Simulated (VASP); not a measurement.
# Zn33S32 (a cell with a defect) in VASP: a series of runs, part 2 of 2

VASP 6.6.1. The steps go on from the part before.

### Step 3. Single point, HSE06

Input file POSCAR:

```
Zn33S32
1.0
   10.7125360000      0.0000000000      0.0000000000
    0.0000000000     10.7125360000      0.0000000000
    0.0000000000      0.0000000000     10.7125360000
Zn S
33 32
Direct
    0.9998650000      0.0001520000      0.0003960000
    0.9998220000      0.0001660000      0.4990260000
    0.9999940000      0.5002920000      0.0006340000
    0.9997870000      0.4999640000      0.4990140000
    0.4999630000      0.0003730000      0.0005560000
    0.4995550000      0.0001350000      0.4990080000
    0.4998730000      0.5003430000      0.0145470000
    0.5001320000      0.5003700000      0.4849130000
    0.2484250000      0.2488810000      0.0011110000
    0.2417080000      0.2420470000      0.4918990000
    0.2412250000      0.7589980000      0.0088220000
    0.2484570000      0.7513640000      0.4985970000
    0.7587400000      0.2416400000      0.0087540000
    0.7510210000      0.2487820000      0.4986460000
    0.7513760000      0.7517050000      0.0014000000
    0.7587920000      0.7591220000      0.4913600000
    0.2490690000      0.0001090000      0.2497450000
    0.2489550000      0.0001960000      0.7498500000
    0.2490310000      0.5000810000      0.2499110000
    0.2350710000      0.5006150000      0.7503510000
    0.7503750000      0.0002700000      0.2500110000
    0.7504880000      0.0004650000      0.7499470000
    0.7504710000      0.5002040000      0.2500400000
    0.7647430000      0.5001260000      0.7502990000
    0.9998240000      0.2493760000      0.2497870000
    0.9997290000      0.2494890000      0.7497060000
    0.9997200000      0.7508530000      0.2500110000
    0.9999510000      0.7509030000      0.7497980000
    0.4995660000      0.2494180000      0.2498160000
    0.5000590000      0.2353590000      0.7501810000
    0.4999800000      0.7508670000      0.2500350000
    0.4999920000      0.7652280000      0.7498880000
    0.4993370000      0.4998710000      0.7486960000
    0.1240360000      0.1243310000      0.1247380000
    0.1238010000      0.1242380000      0.6253030000
    0.1240130000      0.6239950000      0.1250890000
    0.1225570000      0.6265520000      0.6224080000
    0.6235830000      0.1245280000      0.1250160000
    0.6261730000      0.1229500000      0.6224340000
    0.6266910000      0.6270140000      0.1263900000
    0.6250410000      0.6253640000      0.6240710000
    0.3724390000      0.3729290000      0.1261710000
    0.3735350000      0.3739880000      0.6236400000
    0.3758370000      0.8753940000      0.1250510000
    0.3724090000      0.8765930000      0.6225440000
    0.8750910000      0.3760860000      0.1250920000
    0.8760860000      0.3729180000      0.6224900000
    0.8750410000      0.8755030000      0.1251160000
    0.8751370000      0.8755920000      0.6257130000
    0.3751260000      0.1242290000      0.3738340000
    0.3723770000      0.1229970000      0.8764300000
    0.3725030000      0.6267110000      0.3726370000
    0.3743420000      0.6251980000      0.8747300000
    0.8748390000      0.1244690000      0.3740770000
    0.8749570000      0.1244500000      0.8735970000
    0.8749600000      0.6239180000      0.3740220000
    0.8764860000      0.6271110000      0.8766970000
    0.1238940000      0.3755270000      0.3738450000
    0.1225240000      0.3728590000      0.8763380000
    0.1241470000      0.8751420000      0.3740560000
    0.1240550000      0.8752060000      0.8735650000
    0.6263410000      0.3727170000      0.3726040000
    0.6245760000      0.3746560000      0.8746840000
    0.6235980000      0.8753700000      0.3741160000
    0.6267010000      0.8768410000      0.8766700000
```

Input file INCAR.step1:

```
ALGO = Normal
EDIFF = 1E-5
ENCUT = 400
GGA = PE
GGA_COMPAT = F
ISIF = 2
ISMEAR = -1
ISYM = -1
KPAR = 1
LASPH = T
LCHARG = F
LREAL = Auto
LWAVE = T
NBANDS = 332
NELECT = 586.0
NELM = 120
PREC = Accurate
SIGMA = 0.05
```

Input file INCAR.step2:

```
ALGO = Normal
EDIFF = 1E-6
ENCUT = 400
GGA = PE
GGA_COMPAT = F
HFSCREEN = 0.2079
ISIF = 2
ISMEAR = -1
ISTART = 1
ISYM = -1
KPAR = 1
LASPH = T
LCHARG = F
LHFCALC = T
LREAL = Auto
LWAVE = F
NBANDS = 332
NELECT = 586.0
NELM = 120
PREC = Accurate
PRECFOCK = Fast
SIGMA = 0.05
```

Input file KPOINTS:

```
explicit points
1
Reciprocal
  0.25000000   0.25000000   0.25000000 1
```

Potentials or basis: VASP PAW PBE potentials, release 64 (Zn, S).

Launch:

```sh
> cat potpaw_PBE.64/Zn/POTCAR potpaw_PBE.64/S/POTCAR > POTCAR
> cp INCAR.step1 INCAR
> mpirun -np 4 vasp_std > vasp.out
> cp INCAR.step2 INCAR
> mpirun -np 4 vasp_std > vasp.out
```

Wall time 13 min (4 MPI ranks of AMD EPYC 9R45 (Zen 5), shared host); peak memory 0.69 GiB.

The run converged. Its results:

* Free energy: -274.3215 eV
* Largest force: 0.111 eV/Å

Forces on the atoms (eV/Å):
```
Zn  -0.016 -0.018 -0.018
Zn  -0.009 -0.014 -0.017
Zn  -0.013 -0.014 -0.013
Zn  -0.014 -0.016 -0.025
Zn  -0.016 -0.013 -0.010
Zn  -0.014 -0.014 -0.022
Zn  -0.018 -0.022  0.082
Zn  -0.016 -0.012 -0.097
Zn  -0.016 -0.012 -0.012
Zn  -0.014 -0.010 -0.022
Zn  -0.010 -0.019 -0.027
Zn  -0.014 -0.013 -0.018
Zn  -0.027 -0.010 -0.027
Zn  -0.011 -0.015 -0.022
Zn  -0.014 -0.009 -0.014
Zn  -0.023 -0.023 -0.022
Zn  -0.014 -0.016 -0.016
Zn  -0.021 -0.015 -0.021
Zn  -0.022 -0.016 -0.018
Zn  -0.105 -0.022 -0.026
Zn  -0.013 -0.015 -0.024
Zn  -0.008 -0.018 -0.020
Zn  -0.008 -0.014 -0.018
Zn   0.072 -0.011 -0.035
Zn  -0.013 -0.016 -0.016
Zn  -0.013 -0.025 -0.018
Zn  -0.008 -0.016 -0.023
Zn  -0.011 -0.012 -0.016
Zn  -0.014 -0.022 -0.015
Zn  -0.023 -0.097 -0.021
Zn  -0.015 -0.009 -0.016
Zn  -0.018  0.074 -0.022
Zn   0.002 -0.004  0.019
S    0.017  0.021  0.019
S    0.031  0.030  0.019
S    0.027  0.016  0.006
S    0.031  0.015  0.029
S    0.016  0.023  0.004
S    0.012  0.027  0.026
S    0.001  0.000  0.001
S   -0.024 -0.027  0.045
S    0.027  0.028 -0.002
S    0.060  0.059  0.057
S    0.006  0.006  0.007
S    0.023  0.000  0.025
S    0.003  0.013  0.007
S    0.000  0.022  0.030
S    0.009  0.012  0.014
S    0.000  0.003  0.016
S    0.018  0.032  0.034
S    0.027  0.027  0.006
S    0.020  0.010  0.031
S    0.034 -0.011 -0.016
S    0.010  0.018  0.021
S    0.005  0.030  0.018
S    0.001  0.018  0.036
S   -0.001  0.002  0.007
S    0.029  0.015  0.035
S    0.033  0.022  0.012
S    0.012  0.015  0.020
S    0.027  0.007  0.022
S    0.008  0.022  0.030
S   -0.008  0.032 -0.010
S    0.017  0.001  0.029
S    0.008 -0.001  0.008
```

Levels at points of the mesh, in eV from the Fermi level:
| k point | band 290 | band 291 | band 292 | band 293 | band 294 | band 295 | band 296 | band 297 |
| --- | --- | --- | --- | --- | --- | --- | --- | --- |
| (0.25, 0.25, 0.25) | -1.66 | -1.63 | -1.26 | -1.26 | 2.67 | 3.23 | 3.58 | 3.58 |

Caveat: the cell carries a net charge on a neutralising background, which shifts energy and pressure; the cell is charged against a uniform background, so pressure and absolute levels hang on convention; the PAW data sets were made with another functional, which shifts forces and pressure a little.
